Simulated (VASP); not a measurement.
# Si4Mo (P-43m) in VASP: single point with PBE

Aim: the single point of Si4Mo with PBE.

All numbers are computed with VASP 6.6.1; they aren't measurements. Logs are shortened: lines on timing, memory, paths and dates and some standing lists are left out, and cuts for length are marked.

**1. The cell of the first run**

The structure is cubic, space group P-43m (No. 215). Conventional cell: a = 4.501 Å, b = 4.501 Å, c = 4.501 Å, α = 90.00°, β = 90.00°, γ = 90.00°. Within 3.3 Å of Si (site symmetry 3m) lie 1 Mo at 2.39 Å and 9 Si at 2.46 to 3.26 Å. Within 3.2 Å of Mo (site symmetry -43m) lie 4 Si at 2.39 Å.

The cell was generated, and may not be a known phase.

**2. Single point, PBE**

Input file INCAR:

```
SYSTEM = Si4Mo
PREC = Accurate
ENCUT = 500
EDIFF = 1E-6
ISMEAR = 0
SIGMA = 0.2
LREAL = .False.
LASPH = .True.
NELM = 120
ALGO = Normal
ISIF = 2
LWAVE = .False.
LCHARG = .True.
GGA = PE
LELF = .True.
LVHAR = .True.
NBANDS = 23
GGA_COMPAT = .False.
```

Input file KPOINTS:

```
regular mesh
0
Gamma
  4 4 4
  0 0 0
```

Input file POSCAR:

```
Si4Mo
1.0
    4.5011363959      0.0000000000      0.0000000000
    0.0000000000      4.5011363959      0.0000000000
    0.0000000000      0.0000000000      4.5011363959
Si Mo
4 1
Direct
    0.6932335582      0.6932335582      0.6932335582
    0.3067664418      0.3067664418      0.6932335582
    0.3067664418      0.6932335582      0.3067664418
    0.6932335582      0.3067664418      0.3067664418
    0.0000000000      0.0000000000      0.0000000000
```

Potentials or basis: VASP PAW PBE potentials, release 64 (Si, Mo_sv).

Command:

```
$ cat potpaw_PBE.64/Si/POTCAR potpaw_PBE.64/Mo_sv/POTCAR > POTCAR
$ mpirun -np 1 vasp_std > vasp.out
```

OUTCAR:

```text
SYSTEM = Si4Mo
   PREC = Accurate
   ENCUT = 500
   EDIFF = 1E-6
   ISMEAR = 0
   LREAL = .False.
   LASPH = .True.
   NELM = 120
   ISIF = 2
   GGA = PE

 ion  position               nearest neighbor table
   1  0.693  0.693  0.693-   5 2.39   3 2.46   4 2.46   2 2.46
   2  0.307  0.307  0.693-   5 2.39   3 2.46   4 2.46   1 2.46
   3  0.307  0.693  0.307-   5 2.39   2 2.46   4 2.46   1 2.46
   4  0.693  0.307  0.307-   5 2.39   2 2.46   3 2.46   1 2.46
   5  0.000  0.000  0.000-   1 2.39   2 2.39   3 2.39   4 2.39

  LATTYP: Found a simple cubic cell.
 ALAT       =     4.5011363959

  Lattice vectors:

 A1 = (   4.5011363959,   0.0000000000,   0.0000000000)
 A2 = (   0.0000000000,   4.5011363959,   0.0000000000)
 A3 = (   0.0000000000,   0.0000000000,   4.5011363959)

Analysis of symmetry for initial positions (statically):
=====================================================================
 Subroutine PRICEL returns:
 Original cell was already a primitive cell.

 Routine SETGRP: Setting up the symmetry group for a
 simple cubic supercell.

 Subroutine GETGRP returns: Found 24 space group operations
 (whereof 24 operations were pure point group operations)
 out of a pool of 48 trial point group operations.

The static configuration has the point symmetry T_d .

Analysis of symmetry for dynamics (positions and initial velocities):
=====================================================================
 Subroutine PRICEL returns:
 Original cell was already a primitive cell.

 Routine SETGRP: Setting up the symmetry group for a
 simple cubic supercell.

 Subroutine GETGRP returns: Found 24 space group operations
 (whereof 24 operations were pure point group operations)
 out of a pool of 48 trial point group operations.

The dynamic configuration has the point symmetry T_d .

 Subroutine INISYM returns: Found 24 space group operations
 (whereof 24 operations are pure point group operations),
 and found     1 'primitive' translations

----------------------------------------------------------------------------------------

                                     Primitive cell

  volume of cell :      91.1941

  direct lattice vectors                    reciprocal lattice vectors
     4.501136396  0.000000000  0.000000000     0.222166118  0.000000000  0.000000000
     0.000000000  4.501136396  0.000000000     0.000000000  0.222166118  0.000000000
     0.000000000  0.000000000  4.501136396     0.000000000  0.000000000  0.222166118

  length of vectors
     4.501136396  4.501136396  4.501136396     0.222166118  0.222166118  0.222166118

  position of ions in fractional coordinates (direct lattice)
     0.693233558  0.693233558  0.693233558
     0.306766442  0.306766442  0.693233558
     0.306766442  0.693233558  0.306766442
     0.693233558  0.306766442  0.306766442
     0.000000000  0.000000000  0.000000000

  ion indices of the primitive-cell ions
   primitive index   ion index
                 1           1
                 2           2
                 3           3
                 4           4
                 5           5

----------------------------------------------------------------------------------------

 KPOINTS: regular mesh

Automatic generation of k-mesh.
 Grid dimensions read from file:
 generate k-points for:    4    4    4

 Generating k-lattice:

  Cartesian coordinates                     Fractional coordinates (reciprocal lattice)
     0.055541530  0.000000000  0.000000000     0.250000000  0.000000000  0.000000000
     0.000000000  0.055541530  0.000000000     0.000000000  0.250000000  0.000000000
     0.000000000  0.000000000  0.055541530     0.000000000  0.000000000  0.250000000

  Length of vectors
     0.055541530  0.055541530  0.055541530

  Shift w.r.t. Gamma in fractional coordinates (k-lattice)
     0.000000000  0.000000000  0.000000000

 Subroutine IBZKPT returns following result:
 ===========================================

 Found     10 irreducible k-points:

 Following reciprocal coordinates:
            Coordinates               Weight
  0.000000  0.000000  0.000000      1.000000
  0.250000  0.000000  0.000000      6.000000
  0.500000  0.000000  0.000000      3.000000
  0.250000  0.250000  0.000000     12.000000
  0.500000  0.250000  0.000000     12.000000
  0.500000  0.500000  0.000000      3.000000
  0.250000  0.250000  0.250000      8.000000
  0.500000  0.250000  0.250000     12.000000
  0.500000  0.500000  0.250000      6.000000
  0.500000  0.500000  0.500000      1.000000
   k-points           NKPTS =     10   k-points in BZ     NKDIM =     10   number of bands    NBANDS=     23
   number of dos      NEDOS =    301   number of ions     NIONS =      5
   total plane-waves  NPLWV =  46656
   dimension x,y,z NGX =    36 NGY =   36 NGZ =   36
   dimension x,y,z NGXF=    72 NGYF=   72 NGZF=   72
   ions per type =               4   1
   NGX,Y,Z   is equivalent  to a cutoff of  13.30, 13.30, 13.30 a.u.
   NGXF,Y,Z  is equivalent  to a cutoff of  26.59, 26.59, 26.59 a.u.
 SYSTEM =  Si4Mo
   PREC   = accura    normal or accurate (medium, high low for compatibility)
   ISTART =      0    job   : 0-new  1-cont  2-samecut
   ICHARG =      2    charge: 1-file 2-atom 10-const
   ISPIN  =      1    spin polarized calculation?
   LNONCOLLINEAR =      F non collinear calculations
   LSORBIT =      F    spin-orbit coupling
   LASPH  =      T    aspherical Exc in radial PAW
   ENCUT  =  500.0 eV  36.75 Ry    6.06 a.u.   8.21  8.21  8.21*2*pi/ulx,y,z
   NELM   =    120;   NELMIN=  2; NELMDL= -5     # of ELM steps
   EDIFF  = 0.1E-05   stopping-criterion for ELM
   LREAL  =      F    real-space projection
   EDIFFG = 0.1E-04   stopping-criterion for IOM
   NSW    =      0    number of steps for IOM
   IBRION =     -1    ionic relax: 0-MD 1-quasi-New 2-CG
   NFREE  =      0    steps in history (QN), initial steepest desc. (CG)
   ISIF   =      2    stress and relaxation
   ISYM   =      2    0-nonsym 1-usesym 2-fastsym
   POTIM  = 0.5000    time-step for ionic-motion
   TEBEG  =    0.0;   TEEND  =   0.0 temperature during run
   PSTRESS=    0.0 pullay stress
   NELECT =      30.0000    total number of electrons
   NUPDOWN=      -1.0000    fix difference up-down
   EMIN   =  10.00;   EMAX   =-10.00  energy-range for DOS
   EFERMI =   0.00;   METHOD = LEGACY
   ISMEAR =     0;   SIGMA  =   0.20  broadening in eV -4-tet -1-fermi 0-gaus
   EFERMI_NEDOS =   21; number of points for ismear=-14 and -15
   IALGO  =     38    algorithm
   IMIX   =      4    mixing-type and parameters
     AMIX     =   0.40;   BMIX     =  1.00
     AMIX_MAG =   1.60;   BMIX_MAG =  1.00
  volume/ion in A,a.u.               =      18.24       123.08
  Fermi-wavevector in a.u.,A,eV,Ry     =   1.130125  2.135626 17.377117  1.277182
  Thomas-Fermi vector in A             =   2.266820
   LORBIT       =      0    0 simple, 1 ext, 2 COOP (PROOUT), +10 PAW based schemes
   GGA     = PE    functional components
   LHFCALC =     F    Hartree Fock is set to
   AEXX    =    0.0000 exact exchange contribution
   IVDW    =     0    specifies the selected vdW correction
   LEPSILON=     F    determine dielectric tensor
   LRPA    =     F    only Hartree local field effects (RPA)
 non-spin polarized calculation
 Gauss-broadening in eV      SIGMA  =   0.20
  energy-cutoff  :      500.00
  volume of cell :       91.19
 maximum number of plane-waves:      2360
 NGX is ok and might be reduce to    36

 number of electron      30.0000006 magnetization

 Free energy of the ion-electron system (eV)
  ---------------------------------------------------
  ext. energy  EPLUGINS =         0.00000000
  ---------------------------------------------------
  free energy    TOTEN  =       -28.42278341 eV

  energy without entropy =      -28.30440705  energy(sigma->0) =      -28.36359523

 E-fermi :   7.6864     XC(G=0): -10.5208

 val. band max:        7.6221356967   @ k =   0.5000   0.5000   0.5000
 cond. band min:       7.6895523370   @ k =   0.5000   0.5000   0.2500
 fundamental gap:      0.0674166403
 Fermi energy:         7.6863738056

 k-point     1 :       0.0000    0.0000    0.0000
  band No.  band energies     occupation
      1     -52.6062      2.00000
      2     -26.7894      2.00000
      3     -26.7894      2.00000
      4     -26.7894      2.00000
      5      -4.8179      2.00000
      6       2.1568      2.00000
[... 15 lines left out ...]
     22      10.1462      0.00000
     23      12.8538      0.00000

 k-point     2 :       0.2500    0.0000    0.0000
  band No.  band energies     occupation
      1     -52.6062      2.00000
      2     -26.7918      2.00000
      3     -26.7892      2.00000
      4     -26.7892      2.00000
      5      -4.5044      2.00000
      6      -0.0407      2.00000
[... 15 lines left out ...]
     22      11.3211      0.00000
     23      12.2321      0.00000

 k-point     3 :       0.5000    0.0000    0.0000
  band No.  band energies     occupation
      1     -52.6062      2.00000
      2     -26.7943      2.00000
      3     -26.7889      2.00000
      4     -26.7889      2.00000
      5      -4.0532      2.00000
      6      -1.2645      2.00000
[... 15 lines left out ...]
     22      12.5663      0.00000
     23      12.5663      0.00000
[... 131 lines left out ...]
 k-point     9 :       0.5000    0.5000    0.2500
  band No.  band energies     occupation
      1     -52.6060      2.00000
      2     -26.7935      2.00000
      3     -26.7935      2.00000
      4     -26.7909      2.00000
      5      -3.2343      2.00000
      6      -0.0997      2.00000
[... 15 lines left out ...]
     22      12.8876      0.00000
     23      13.5445      0.00000

 k-point    10 :       0.5000    0.5000    0.5000
  band No.  band energies     occupation
      1     -52.6060      2.00000
      2     -26.7932      2.00000
      3     -26.7932      2.00000
      4     -26.7932      2.00000
      5      -2.8646      2.00000
      6       0.0661      2.00000
[... 15 lines left out ...]
     22      13.3839      0.00000
     23      13.3839      0.00000

------------------------ aborting loop because EDIFF is reached ----------------------------------------

  FORCE on cell =-STRESS in cart. coord.  units (eV):
  Direction    XX          YY          ZZ          XY          YZ          ZX
  --------------------------------------------------------------------------------------
  -------------------------------------------------------------------------------------
  Total        0.4409387      0.4409387      0.4409387      0.0000000     -0.0000000      0.0000000
  in kB        7.7467983      7.7467983      7.7467983      0.0000000     -0.0000000      0.0000000
  external PRESSURE =       7.7467983 kB  Pullay stress =       0.0000000 kB

 VOLUME and BASIS-vectors are now :
 -----------------------------------------------------------------------------
  energy-cutoff  :      500.00
  volume of cell :       91.19
      direct lattice vectors                 reciprocal lattice vectors
     4.501136396  0.000000000  0.000000000     0.222166118  0.000000000  0.000000000
     0.000000000  4.501136396  0.000000000     0.000000000  0.222166118  0.000000000
     0.000000000  0.000000000  4.501136396     0.000000000  0.000000000  0.222166118

 POSITION                                       TOTAL-FORCE (eV/Angst)
 -----------------------------------------------------------------------------------
      3.12034      3.12034      3.12034        -0.023815     -0.023815     -0.023815
      1.38080      1.38080      3.12034         0.023815      0.023815     -0.023815
      1.38080      3.12034      1.38080         0.023815     -0.023815      0.023815
      3.12034      1.38080      1.38080        -0.023815      0.023815      0.023815
      0.00000      0.00000      0.00000         0.000000     -0.000000      0.000000
 -----------------------------------------------------------------------------------
    total drift:                                0.000000      0.000000     -0.000000

  FREE ENERGIE OF THE ION-ELECTRON SYSTEM (eV)
  ---------------------------------------------------
  free  energy   TOTEN  =       -28.4227834105 eV

  energy  without entropy=      -28.3044070461  energy(sigma->0) =      -28.36359523
```

Run time: 29 s. Hardware: 1 thread of Intel Xeon (Emerald Rapids), shared host; peak memory 0.2 GiB.

What came out:

```yaml
Free_energy: -28.4228 eV
Pressure: 0.8 GPa
Largest_force: 0.041 eV/Å
Band_gap_on_the_k_mesh: zero (bands 15 and 16 overlap by 0.80 eV)
```

Forces on the atoms (eV/Å):
```
Si  -0.024 -0.024 -0.024
Si   0.024  0.024 -0.024
Si   0.024 -0.024  0.024
Si  -0.024  0.024  0.024
Mo   0.000  0.000  0.000
```

The gap in the log of VASP goes by the Fermi energy; the results here count the filled bands.